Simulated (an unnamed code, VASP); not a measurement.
## Be in VASP and in the unnamed code

```
CELL_PARAMETERS angstrom
3.52244 0.00000 0.00000
-1.76122 3.05052 0.00000
0.00000 0.00000 2.16299
ATOMIC_POSITIONS crystal
Be 0.00000 0.00000 0.00000
Be 0.33333 0.66667 0.50000
Be 0.66667 0.33333 0.50000
```

Alike in both runs: task single point; functional r2SCAN; k mesh 11 × 11 × 16; occupations fermi-dirac, width 0.1 eV; no spin polarisation.

|  | VASP | unnamed code |
| --- | --- | --- |
| version | VASP 6.6.1 | unnamed code |
| potentials or method | VASP PAW PBE potentials, release 64 (Be) | plane waves (500 eV) with PAW, scalar-relativistic |
| plane-wave cutoff (eV) | 520 | 500 |
| valence electrons in the cell | 6 | 6 |

```csv
,VASP,unnamed code,unnamed code less VASP
pressure (GPa),5.3,5.1,-0.19
"traceless stress, the component that is largest in VASP (GPa)",-0.60,-0.50,+0.091
```

VASP's potentials were made for PBE, not for r2SCAN. With one functional, cell and mesh, what is left measures potentials, basis and numerics.

How long it took:

- unnamed code: 6.4 s of wall time on 1 thread of an Intel Xeon Platinum 8259CL (Skylake/Cascade Lake), started by `dft run input.yaml --threads 1 --pin off --max-ram 3584MiB --backend cpu --events-out ev --progress --plain --runs-dir out`.

Each time is that of a single run on a host shared with other jobs, which can slow it. A time includes anything else that the run computed. The unnamed code was a development build. These times show the scale of the cost.
